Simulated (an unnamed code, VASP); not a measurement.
## W in VASP and in the unnamed code

```xyz
2
Lattice="0.0000 -1.9865 -1.9865 0.0000 1.9865 -1.9865 3.9730 0.0000 0.0000" Properties=species:S:1:pos:R:3 pbc="T T T"
W     1.9185   -0.0404   -1.9865
W     0.0680    0.0404    0.0000
```

Change from the starting cell: mode 4 frozen in at -0.040 Å and mode 6 at -0.068 Å (largest displacements).

Alike in both runs: task single point; functional LDA; k mesh 16 × 16 × 12; occupations gaussian, width 0.15 eV; no spin polarisation.

|  | VASP | unnamed code |
| --- | --- | --- |
| version | VASP 6.6.1 | unnamed code |
| potentials or method | VASP PAW LDA potentials, release 64 (W_sv), cutoff 500 eV | scalar-relativistic, plane waves, PAW |
| valence electrons in the cell | 28 | 28 |

VASP gave:

```
gap on the k mesh at the Fermi level (eV)                     : none
pressure (GPa)                                                : 4.6
traceless stress, the component that is largest in VASP (GPa) : -5.61
rms of the force components (eV/Å)                            : 1.185
```

**Question.** What did the unnamed code give for the same quantities?

**Answer.** gap on the k mesh at the Fermi level (eV): none; pressure (GPa): 2.9; traceless stress, the component that is largest in VASP (GPa): -5.61; rms of the force components (eV/Å): 1.160.

LDA's correlation is that of Perdew and Zunger in VASP and of Perdew and Wang (1992) in the unnamed code. Atom by atom the forces differ by 0.025 eV/Å (rms over components). A gap of «none» marks a metal or a gap that the smearing closes.

Neither program's run includes spin-orbit coupling.

Run times:

|  | VASP | unnamed code |
| --- | --- | --- |
| wall time | not given | 13 s |
| run on | 1 core | 2 threads |
| processor | Intel Xeon Platinum 8259CL (Skylake/Cascade Lake) | Arm Neoverse V1 |
| launch command | `mpirun -np 1 vasp_std > vasp.out` | `dft run input.yaml --threads 2 --pin off --max-ram 4096MiB --backend cpu --events-out ev --progress --plain --runs-dir out` |

Each time is that of a single run on a shared host, so it is rough. A run may also have computed things that aren't shown. The unnamed code was a development build.
